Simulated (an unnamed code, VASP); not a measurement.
**One calculation of GaAs, two programs**

```
Ga As
1.0
     0.00000    2.82920    2.82920
     2.82920    0.00000    2.82920
     2.82920    2.82920    0.00000
Ga As
1 1
Direct
  0.00000 0.00000 0.00000
  0.75000 0.75000 0.75000
```

Alike in both runs: functional PBEsol; k mesh 14 × 14 × 14; occupations fermi-dirac, width 0.05 eV; no spin polarisation.

The unnamed code relaxed the structure, and its values are those at the end. VASP's run is a single point on that final structure, the one shown.

```csv
,VASP,unnamed code
version,VASP 6.6.1,unnamed code
potentials or method,"VASP PAW PBE potentials, release 64 (Ga_d, As)","PAW with the unnamed code's default frozen-core files, scalar-relativistic"
plane-wave cutoff (eV),520,420
valence electrons in the cell,18,28
```

|  | VASP | unnamed code | unnamed code less VASP |
| --- | --- | --- | --- |
| pressure (GPa) | 0.2 | 0.0 | -0.16 |

VASP's potentials were made for PBE, not for PBEsol. The functional is the same, so the differences come from potentials, cutoffs and numerics. VASP's potentials hold 18 valence electrons a cell and the unnamed code's 28, so a difference there can come from the potentials and not from the codes.

Run times:

- unnamed code: 14 s of wall time on 1 thread of an AMD EPYC 7R43 (Zen 3), started by `dft run input.yaml --threads 1 --pin off --max-ram 2560MiB --backend cpu --events-out ev --progress --plain --runs-dir out`.

Each time is that of a single run on a shared host, so it is rough. The unnamed code's time covers its whole relaxation, of 3 steps. The unnamed code was a development build. These times show the scale of the cost.
